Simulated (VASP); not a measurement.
Wanted: the native input for a VASP 6.6.1 run.

```
Task                   : equation of state
Functional             : LDA
Potentials or basis    : VASP PAW LDA potentials, release 64 (S, Be)
Cutoff                 : 340 eV
k mesh                 : 8 × 8 × 8
Occupations            : gaussian, width 0.03 eV
Spin                   : no spin polarisation
Tolerance level        : standard
Purpose                : equation of state
Eos scales             : [0.92, 0.96, 1.0, 1.04, 1.08]
Further INCAR settings : ALGO = Normal; EDIFF = 1e-07; NSW = 0
```

The structure of BeS lies in POSCAR.step2:

```
BeS
1.0
    0.0000000000      2.3922257121      2.3922257121
    2.3922257121      0.0000000000      2.3922257121
    2.3922257121      2.3922257121      0.0000000000
S Be
1 1
Direct
    0.7500000000      0.7500000000      0.7500000000
    0.0000000000      0.0000000000      0.0000000000
```

The structure of BeS lies in POSCAR.step3:

```
BeS
1.0
    0.0000000000      2.4250000000      2.4250000000
    2.4250000000      0.0000000000      2.4250000000
    2.4250000000      2.4250000000      0.0000000000
S Be
1 1
Direct
    0.7500000000      0.7500000000      0.7500000000
    0.0000000000      0.0000000000      0.0000000000
```

The structure of BeS lies in POSCAR.step4:

```
BeS
1.0
    0.0000000000      2.4569115543      2.4569115543
    2.4569115543      0.0000000000      2.4569115543
    2.4569115543      2.4569115543      0.0000000000
S Be
1 1
Direct
    0.7500000000      0.7500000000      0.7500000000
    0.0000000000      0.0000000000      0.0000000000
```

The structure of BeS lies in POSCAR.step5:

```
BeS
1.0
    0.0000000000      2.4880150024      2.4880150024
    2.4880150024      0.0000000000      2.4880150024
    2.4880150024      2.4880150024      0.0000000000
S Be
1 1
Direct
    0.7500000000      0.7500000000      0.7500000000
    0.0000000000      0.0000000000      0.0000000000
```

These files were run (other wordings do the same):

POSCAR.step1

```
BeS
1.0
    0.0000000000      2.3585279036      2.3585279036
    2.3585279036      0.0000000000      2.3585279036
    2.3585279036      2.3585279036      0.0000000000
S Be
1 1
Direct
    0.7500000000      0.7500000000      0.7500000000
    0.0000000000      0.0000000000      0.0000000000
```

INCAR

```
SYSTEM = BeS
  GGA = CA
  ISMEAR = 0
  SIGMA = 0.03
  LWAVE = .False.
  LCHARG = .False.
  ISIF = 2
  NSW = 0
  PREC = Accurate
  LASPH = .True.
  LREAL = .False.
  ALGO = Normal
  EDIFF = 1E-7
  NELM = 120
  GGA_COMPAT = .False.
  ENCUT = 340
  EFERMI = MIDGAP
```

KPOINTS

```
Automatic mesh
0
Gamma
  8 8 8
  0 0 0
```

Potentials or basis: VASP PAW LDA potentials, release 64 (S, Be).

Run with:

```bash
$ cat potpaw_LDA.64/S/POTCAR potpaw_LDA.64/Be/POTCAR > POTCAR
$ cp POSCAR.step1 POSCAR
$ mpirun -np 1 vasp_std > vasp.out
$ cp POSCAR.step2 POSCAR
$ mpirun -np 1 vasp_std > vasp.out
$ cp POSCAR.step3 POSCAR
$ mpirun -np 1 vasp_std > vasp.out
$ cp POSCAR.step4 POSCAR
$ mpirun -np 1 vasp_std > vasp.out
$ cp POSCAR.step5 POSCAR
$ mpirun -np 1 vasp_std > vasp.out
```

It gave:

```json
{"Equilibrium volume": "13.81 Å³/atom", "Bulk modulus": "102 GPa", "Pressure derivative of the bulk modulus": "3.8 (rough: it moves with the points fitted)"}
```

Wall time 8.3 s on 1 thread of Intel(R) Xeon(R) 6975P-C (Granite Rapids), with other jobs on the host, peak memory 0.12 GiB.
